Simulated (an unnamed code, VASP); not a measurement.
# One calculation of Ta, two programs

The input INCAR:

```
SYSTEM = Ta
PREC = Accurate
ENCUT = 500
EDIFF = 1E-6
ISMEAR = 0
SIGMA = 0.15
LREAL = .False.
LASPH = .True.
NELM = 120
ALGO = Normal
ISIF = 2
LWAVE = .False.
LCHARG = .False.
GGA = PE
NBANDS = 30
GGA_COMPAT = .False.
```

KPOINTS

```
Automatic mesh
0
Gamma
  22 22 7
  0 0 0
```

POSCAR

```
Ta
1.0
   -1.6593948201      1.6593948201     -1.6593948201
   -1.6593948201     -1.6593948201      1.6593948201
   -1.3275158561      6.6375792803      6.6375792803
Ta
4
Direct
   -0.3500000000     -0.3500000000      0.8750000000
    0.4500000000      0.4500000000      0.1250000000
   -0.1500000000     -0.1500000000      0.3750000000
    0.2500000000      0.2500000000      0.6250000000
```

Input for the unnamed code:

```yaml
crystal:
  lattice:
    - [-1.6593948201, 1.6593948201, -1.6593948201]
    - [-1.6593948201, -1.6593948201, 1.6593948201]
    - [-1.3275158561, 6.6375792803, 6.6375792803]
  atoms:
    - { symbol: Ta, position: [-0.35, -0.35, 0.875] }
    - { symbol: Ta, position: [0.45, 0.45, 0.125] }
    - { symbol: Ta, position: [-0.15, -0.15, 0.375] }
    - { symbol: Ta, position: [0.25, 0.25, 0.625] }
basis:
  ecutwfc: 420
kpoints:
  mp_grid: { grid: [22, 22, 7] }
hamiltonian:
  xc: pbe
scf:
  occupations: { method: gaussian, width: 0.15 }
output:
  forces: true
  stress: true
  eigenvalues: true
```

Alike in both runs: task single point; functional PBE; k mesh 22 × 22 × 7; occupations gaussian, width 0.15 eV; no spin polarisation.

|  | VASP | unnamed code |
| --- | --- | --- |
| version | VASP 6.6.1 | unnamed code |
| potentials or method | VASP PAW PBE potentials, release 64 (Ta_pv) | scalar-relativistic, plane waves, PAW |
| plane-wave cutoff (eV) | 500 | 420 |
| valence electrons in the cell | 44 | 52 |

```tsv
	VASP	unnamed code	unnamed code less VASP
gap on the k mesh at the Fermi level (eV)	none	none	-
pressure (GPa)	5.0	4.7	-0.23
traceless stress, the component that is largest in VASP (GPa)	-7.07	-6.95	+0.122
rms of the force components (eV/Å)	1.695	1.667	-0.0281
```

Atom by atom the forces differ by 0.029 eV/Å (rms over components). A gap of «none» marks a metal or a gap that the smearing closes. VASP's potentials hold 44 valence electrons a cell and the unnamed code's 52, so a difference there can come from the potentials and not from the codes.

Spin-orbit coupling is off throughout.

How long it took:

- unnamed code: 72 s of wall time on 2 threads of an Intel Xeon at 2.5 GHz (Skylake/Cascade Lake), started by `dft run input.yaml --threads 2 --pin off --max-ram 5120MiB --backend cpu --events-out ev --progress --plain --runs-dir out`.

Each time is that of a single run on a host shared with other jobs, which can slow it. A run may also have computed things that aren't shown. The unnamed code was a development build. These times show the scale of the cost.
